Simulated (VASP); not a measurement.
# Ti (P6_3/mmc) in VASP: a series of runs, part 2 of 2

VASP 6.6.1. The steps go on from the part before.

### 3 Single point, PBEsol

The input, INCAR:

```
PREC = Accurate
ENCUT = 500
EDIFF = 1E-6
ISMEAR = 1
SIGMA = 0.1
LREAL = F
LASPH = T
NELM = 120
ALGO = Normal
ISIF = 2
LWAVE = F
LCHARG = F
GGA = PS
NBANDS = 110
GGA_COMPAT = F
```

The input, KPOINTS:

```
regular mesh
0
Gamma
  4 4 2
```

The input, POSCAR:

```
Ti
1.0
    5.8787149789      0.0000000578      0.0000000000
   -2.9393575395      5.0911164844      0.0000000000
    0.0000000000      0.0000000000      9.2970418654
Ti
16
Direct
    0.1666666666      0.3333333334      0.1250000000
    0.3333333334      0.1666666666      0.3750000000
    0.1666666666      0.3333333334      0.6250000000
    0.3333333334      0.1666666666      0.8750000000
    0.1666666666      0.8333333333      0.1250000000
    0.3333333334      0.6666666666      0.3750000000
    0.1666666666      0.8333333333      0.6250000000
    0.3333333334      0.6666666666      0.8750000000
    0.6666666666      0.3333333334      0.1250000000
    0.8333333333      0.1666666666      0.3750000000
    0.6666666666      0.3333333334      0.6250000000
    0.8333333333      0.1666666666      0.8750000000
    0.6666666666      0.8333333333      0.1250000000
    0.8333333333      0.6666666666      0.3750000000
    0.6666666666      0.8333333333      0.6250000000
    0.8333333333      0.6666666666      0.8750000000
```

Potentials or basis: VASP PAW PBE potentials, release 64 (Ti_sv).

Command:

```
> cat potpaw_PBE.64/Ti_sv/POTCAR > POTCAR
> mpirun -np 1 vasp_std > vasp.out
```

OUTCAR:

```text
PREC = Accurate
   ENCUT = 500
   EDIFF = 1E-6
   ISMEAR = 1
   LREAL = F
   LASPH = T
   NELM = 120
   ISIF = 2
   GGA = PS

 ion  position               nearest neighbor table
   1  0.167  0.333  0.125-   6 2.88   8 2.88  10 2.88  12 2.88   2 2.88   4 2.88
   2  0.333  0.167  0.375-   9 2.88  11 2.88   5 2.88   7 2.88   1 2.88   3 2.88
   3  0.167  0.333  0.625-   6 2.88   8 2.88  10 2.88  12 2.88   2 2.88   4 2.88
   4  0.333  0.167  0.875-   9 2.88  11 2.88   5 2.88   7 2.88   1 2.88   3 2.88
   5  0.167  0.833  0.125-   2 2.88   4 2.88  14 2.88  16 2.88   6 2.88   8 2.88
   6  0.333  0.667  0.375-   1 2.88   3 2.88  13 2.88  15 2.88   5 2.88   7 2.88
[... 8 lines left out ...]
  15  0.667  0.833  0.625-   6 2.88   8 2.88  10 2.88  12 2.88  14 2.88  16 2.88
  16  0.833  0.667  0.875-   9 2.88  11 2.88   5 2.88   7 2.88  13 2.88  15 2.88
[... 7 lines left out ...]
 A1 = (   5.8787149789,   0.0000000578,   0.0000000000)
 A2 = (  -2.9393575395,   5.0911164844,   0.0000000000)
 A3 = (   0.0000000000,   0.0000000000,   9.2970418654)

Analysis of symmetry for initial positions (statically):
=====================================================================
 Subroutine PRICEL returns following result:

  LATTYP: Found a hexagonal cell.
 ALAT       =     2.9393574900
 C/A-ratio  =     1.5814751858

  Lattice vectors:

 A1 = (   2.9393574900,   0.0000000289,   0.0000000000)
 A2 = (  -1.4696787697,   2.5455582422,   0.0000000000)
 A3 = (   0.0000000000,   0.0000000000,   4.6485209327)

   8 primitive cells build up your supercell.

 Routine SETGRP: Setting up the symmetry group for a
 hexagonal supercell.

 Subroutine GETGRP returns: Found 24 space group operations
 (whereof 12 operations were pure point group operations)
 out of a pool of 24 trial point group operations.

The static configuration has the point symmetry D_3d.
 The point group associated with its full space group is D_6h.

Analysis of symmetry for dynamics (positions and initial velocities):
[... 131 lines left out ...]
   GGA     = PS    functional components
   LHFCALC =     F    Hartree Fock is set to
   AEXX    =    0.0000 exact exchange contribution
   IVDW    =     0    specifies the selected vdW correction
   LEPSILON=     F    determine dielectric tensor
   LRPA    =     F    only Hartree local field effects (RPA)
 non-spin polarized calculation
 Methfessel and Paxton  Order N= 1 SIGMA  =   0.10
  energy-cutoff  :      500.00
  volume of cell :      278.25
 maximum number of plane-waves:      7162
 NGX is ok and might be reduce to    48

 number of electron     192.0000001 magnetization

 Free energy of the ion-electron system (eV)
  ---------------------------------------------------
  ext. energy  EPLUGINS =         0.00000000
  ---------------------------------------------------
  free energy    TOTEN  =      -133.40064208 eV

  energy without entropy =     -133.41678649  energy(sigma->0) =     -133.40602355

 E-fermi :   8.2496     XC(G=0): -11.6284

 val. band max:        8.2271781658   @ k =   0.2500   0.2500   0.5000
 cond. band min:       8.2847245435   @ k =   0.2500   0.0000   0.0000
 fundamental gap:      0.0575463777
 Fermi energy:         8.2495539318

 k-point     1 :       0.0000    0.0000    0.0000
  band No.  band energies     occupation
      1     -48.4317      2.00000
      2     -48.3624      2.00000
      3     -48.3624      2.00000
      4     -48.3127      2.00000
      5     -48.3127      2.00000
      6     -48.3127      2.00000
[... 877 lines left out ...]
    107       8.9430     -0.00000
    108       8.9430     -0.00000
 [bands above 108 left out]

------------------------ aborting loop because EDIFF is reached ----------------------------------------

  FORCE on cell =-STRESS in cart. coord.  units (eV):
  Direction    XX          YY          ZZ          XY          YZ          ZX
  --------------------------------------------------------------------------------------
  -------------------------------------------------------------------------------------
  Total       -8.1335280     -8.1335280     -9.1274809     -0.0000000     -0.0000000      0.0000000
  in kB      -46.8327136    -46.8327136    -52.5558768     -0.0000000     -0.0000000      0.0000000
  external PRESSURE =     -48.7404347 kB  Pullay stress =       0.0000000 kB

 VOLUME and BASIS-vectors are now :
 -----------------------------------------------------------------------------
  energy-cutoff  :      500.00
  volume of cell :      278.25
      direct lattice vectors                 reciprocal lattice vectors
     5.878714979  0.000000058  0.000000000     0.170105201  0.098210286  0.000000000
    -2.939357540  5.091116484  0.000000000    -0.000000002  0.196420569  0.000000000
     0.000000000  0.000000000  9.297041865     0.000000000  0.000000000  0.107561095

 POSITION                                       TOTAL-FORCE (eV/Angst)
 -----------------------------------------------------------------------------------
     -0.00000      1.69704      1.16213        -0.000000      0.000000     -0.000000
      1.46968      0.84852      3.48639        -0.000000      0.000000      0.000000
     -0.00000      1.69704      5.81065         0.000000     -0.000000      0.000000
      1.46968      0.84852      8.13491        -0.000000      0.000000      0.000000
     -1.46968      4.24260      1.16213         0.000000     -0.000000      0.000000
     -0.00000      3.39408      3.48639        -0.000000      0.000000     -0.000000
[... 8 lines left out ...]
      1.46968      4.24260      5.81065         0.000000      0.000000     -0.000000
      2.93936      3.39408      8.13491        -0.000000      0.000000      0.000000
 -----------------------------------------------------------------------------------
    total drift:                                0.000003      0.000004      0.000001

  FREE ENERGIE OF THE ION-ELECTRON SYSTEM (eV)
  ---------------------------------------------------
  free  energy   TOTEN  =      -133.4006420814 eV

  energy  without entropy=     -133.4167864866  energy(sigma->0) =     -133.40602355
```

OSZICAR:

```text
N       E                     dE             d eps       ncg     rms          rms(c)
DAV:   1     0.288259569232E+04    0.28826E+04   -0.92999E+04  1768   0.215E+03
DAV:   2     0.290662698382E+03   -0.25919E+04   -0.25557E+04  1760   0.695E+02
DAV:   3    -0.727787053660E+02   -0.36344E+03   -0.34718E+03  2646   0.221E+02
DAV:   4    -0.144286396313E+03   -0.71508E+02   -0.70214E+02  2512   0.774E+01
DAV:   5    -0.151925805146E+03   -0.76394E+01   -0.75533E+01  2768   0.217E+01    0.351E+01
DAV:   6    -0.133193245779E+03    0.18733E+02   -0.70316E+01  2170   0.416E+01    0.842E+00
DAV:   7    -0.133196779906E+03   -0.35341E-02   -0.99710E+00  2352   0.962E+00    0.623E+00
DAV:   8    -0.133445365317E+03   -0.24859E+00   -0.24070E+00  2260   0.760E+00    0.208E+00
DAV:   9    -0.133397177527E+03    0.48188E-01   -0.53002E-01  2216   0.300E+00    0.433E-01
DAV:  10    -0.133399201864E+03   -0.20243E-02   -0.62651E-02  2698   0.647E-01    0.354E-01
DAV:  11    -0.133400792388E+03   -0.15905E-02   -0.60873E-03  2104   0.343E-01    0.112E-01
DAV:  12    -0.133400614080E+03    0.17831E-03   -0.24919E-03  2290   0.195E-01    0.185E-02
DAV:  13    -0.133400637693E+03   -0.23613E-04   -0.17917E-04  2440   0.391E-02    0.115E-02
DAV:  14    -0.133400640138E+03   -0.24450E-05   -0.23068E-05  1912   0.184E-02    0.506E-03
DAV:  15    -0.133400641473E+03   -0.13348E-05   -0.23870E-06  1560   0.556E-03    0.180E-03
DAV:  16    -0.133400642081E+03   -0.60882E-06   -0.42863E-07  1312   0.393E-03
   1 F= -.13340064E+03 E0= -.13340602E+03  d E =0.161444E-01
```

stdout:

```text
POSCAR found type information on POSCAR Ti
 POSCAR found :  1 types and      16 ions
 scaLAPACK will be used
 -----------------------------------------------------------------------------
|                                                                             |
|                                                                             |
|     You enforced a specific xc type in the INCAR file but a different       |
|     I HOPE YOU KNOW WHAT YOU ARE DOING!                                     |
|                                                                             |
 -----------------------------------------------------------------------------

 LDA part: xc-table for (Slater+PW92), standard interpolation
 POSCAR, INCAR and KPOINTS ok, starting setup
 FFT: planning ... GRIDC
 FFT: planning ... GRID_SOFT
 FFT: planning ... GRID
 WAVECAR not read
 entering main loop
```

It took 7.1 min on 1 thread of Oxide Virtual Turin-like, shared host; peak memory 0.44 GiB.

Results:

```
Free energy            : -133.4006 eV
Pressure               : -4.9 GPa
Band gap on the k mesh : zero (bands 96 and 97 overlap by 0.84 eV)
```

Levels at points of the mesh, in eV from the Fermi level:
```
           k point  band 93  band 94  band 95  band 96  band 97  band 98
(0.00, 0.00, 0.00)     0.04     0.04     0.41     0.41     0.41     0.58
(0.50, 0.00, 0.00)    -0.58    -0.58    -0.48    -0.48    -0.17    -0.17
(0.00, 0.00, 0.50)     0.11     0.11     0.56     0.56     0.56     0.56
(0.50, 0.00, 0.50)    -0.34    -0.34    -0.34    -0.34     0.14     0.14
```

Caveat: the cell stands under tension; the PAW data sets were made with another functional, which shifts forces and pressure a little.

The gap in the log of VASP goes by the Fermi energy; the results here count the filled bands.